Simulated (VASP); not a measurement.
Wanted: the native input for a VASP 6.6.1 run.

| Property | Result |
| --- | --- |
| Task | single point |
| Functional | PBE |
| Potentials or basis | VASP PAW PBE potentials, release 64 (Hf_pv, Mo_sv) |
| Cutoff | 520 eV |
| k mesh | 10 × 10 × 7 |
| Occupations | fermi-dirac, width 0.05 eV |
| Spin | collinear spin |
| Starting moments | [0.6, 0.6] μB |
| Fixed moment | 1.2 μB |
| Dipole correction | no |
| Further INCAR settings | ALGO = Normal; EDIFF = 1e-06; NBANDS = 23 |

The structure of HfMo lies in POSCAR:

```
HfMo
1.0
    1.6712035000     -2.4724670000      0.0000000000
    1.6712035000      2.4724670000      0.0000000000
    0.0000000000      0.0000000000      4.4470110000
Hf Mo
1 1
Direct
    0.0000000000      0.0000000000      0.0000000000
    0.5000000000      0.5000000000      0.5000000000
```

These files were run (other wordings do the same):

INCAR

```
SYSTEM = HfMo
PREC = Accurate
ENCUT = 520
EDIFF = 1E-6
ISMEAR = -1
SIGMA = 0.05
LREAL = .False.
LASPH = .True.
NELM = 150
ALGO = Normal
ISIF = 2
LWAVE = .False.
LCHARG = .False.
ISPIN = 2
MAGMOM = 0.6 0.6
LORBIT = 11
NUPDOWN = 1.2
LMAXMIX = 4
GGA = PE
NBANDS = 23
```

KPOINTS

```
regular mesh
0
Gamma
  10 10 7
  0 0 0
```

Potentials or basis: VASP PAW PBE potentials, release 64 (Hf_pv, Mo_sv).

Launch:

```bash
$ cat potpaw_PBE.64/Hf_pv/POTCAR potpaw_PBE.64/Mo_sv/POTCAR > POTCAR
$ mpirun -np 1 vasp_std > vasp.out
```

It gave:

| Quantity | Value |
| --- | --- |
| Pressure | 1.8 GPa |
| Net moment | 1.20 μB per cell |
| Site moments | Hf +0.43; Mo +0.49 μB |
| Valence electrons inside the program's atomic spheres | Hf 8.61; Mo 12.42 |

Caveat: the stress differs along the axes, from -1 to 5 GPa; the total moment is fixed, so each spin has its own Fermi level and the state may be an excited one.

Wall time 71 s on 1 thread of Intel(R) Xeon(R) 6975P-C (Granite Rapids), with other jobs on the host, peak memory 0.28 GiB.
